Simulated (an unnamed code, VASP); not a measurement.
## Two plane-wave programs on AlGa3N4

```
Al Ga N
1.0
     5.18663   -0.03785    0.00517
    -0.02330    3.18545    0.01741
     0.00176    0.03018    5.41757
Al Ga N
1 3 4
Direct
  0.02026 0.46350 0.66966
  0.48135 0.52112 0.35489
  0.50156 0.95819 0.78224
  0.00037 0.08683 0.18752
  0.13383 0.48595 0.33589
  0.13418 0.92277 0.80443
  0.60878 0.99698 0.20883
  0.60726 0.56466 0.65654
```

Change from the starting cell: all atoms moved at random (sigma 0.15 Å a component), cell strained at random (sigma 0.01).

Alike in both runs: task single point; functional r2SCAN; k mesh 6 × 8 × 4; occupations gaussian, width 0.05 eV; no spin polarisation.

|  | VASP | unnamed code |
| --- | --- | --- |
| version | VASP 6.6.1 | unnamed code |
| potentials or method | VASP PAW PBE potentials, release 64 (Al, Ga_d, N) | scalar-relativistic, plane waves, PAW |
| plane-wave cutoff (eV) | 520 | 500 |
| valence electrons in the cell | 62 | 62 |

The unnamed code gave:

```
gap on the k mesh at the Fermi level (eV)                     : 1.94
least direct gap on the mesh (eV)                             : 1.94
pressure (GPa)                                                : 21.8
traceless stress, the component that is largest in VASP (GPa) : 21.41
rms of the force components (eV/Å)                            : 5.003
```

Estimate VASP's values.

gap on the k mesh at the Fermi level (eV): 1.94; least direct gap on the mesh (eV): 1.94; pressure (GPa): 22.5; traceless stress, the component that is largest in VASP (GPa): 21.66; rms of the force components (eV/Å): 5.040.

VASP's potentials were made for PBE, not for r2SCAN. Atom by atom the forces differ by 0.048 eV/Å (rms over components). With one functional, cell and mesh, what is left measures potentials, basis and numerics.

How long it took:

|  | VASP | unnamed code |
| --- | --- | --- |
| wall time | not given | 11 s |
| run on | 1 core | 2 threads |
| processor | Intel Xeon 6975P-C (Granite Rapids) | AMD EPYC 9R45 (Zen 5) |
| launch command | `mpirun -np 1 vasp_std > vasp.out` | `dft run input.yaml --threads 2 --pin off --max-ram 5120MiB --backend cpu --events-out ev --progress --plain --runs-dir out` |

Each time is that of a single run on a host shared with other jobs, which can slow it. A run may also have computed things that aren't shown. The unnamed code was a development build.
